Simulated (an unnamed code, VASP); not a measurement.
## Two plane-wave programs on Os

```
Os
1.0
     0.00000    1.91293    1.91293
     1.91293    0.00000    1.91293
     1.91293    1.91293    0.00000
Os
1
Direct
  0.00000 0.00000 0.00000
```

Alike in both runs: task single point; functional LDA; k mesh 8 × 8 × 8; occupations gaussian, width 0.1 eV; no spin polarisation.

```csv
,VASP,unnamed code
version,VASP 6.6.1,unnamed code
potentials or method,"VASP PAW LDA potentials, release 64 (Os)","scalar-relativistic, plane waves, PAW"
plane-wave cutoff (eV),600,420
valence electrons in the cell,8,16
```

The unnamed code gave:

* gap on the k mesh at the Fermi level (eV): none
* pressure (GPa): -7.8

Question: Which values does VASP return?

Answer: gap on the k mesh at the Fermi level (eV): none; pressure (GPa): -6.8.

LDA's correlation is that of Perdew and Zunger in VASP and of Perdew and Wang (1992) in the unnamed code. A gap of «none» marks a metal or a gap that the smearing closes. VASP's potentials hold 8 valence electrons a cell and the unnamed code's 16, so a difference there can come from the potentials and not from the codes.

Spin-orbit coupling is off throughout.

Run times:

- unnamed code: 0.24 s of wall time on 2 threads of an Intel Xeon 6975P-C (Granite Rapids), started by `dft run input.yaml --threads 2 --pin off --max-ram 5120MiB --backend cpu --events-out ev --progress --plain --runs-dir out`.

Each run was timed once on a shared host, so it is rough. A run may also have computed things that aren't shown. The unnamed code was a development build. These times show the scale of the cost.
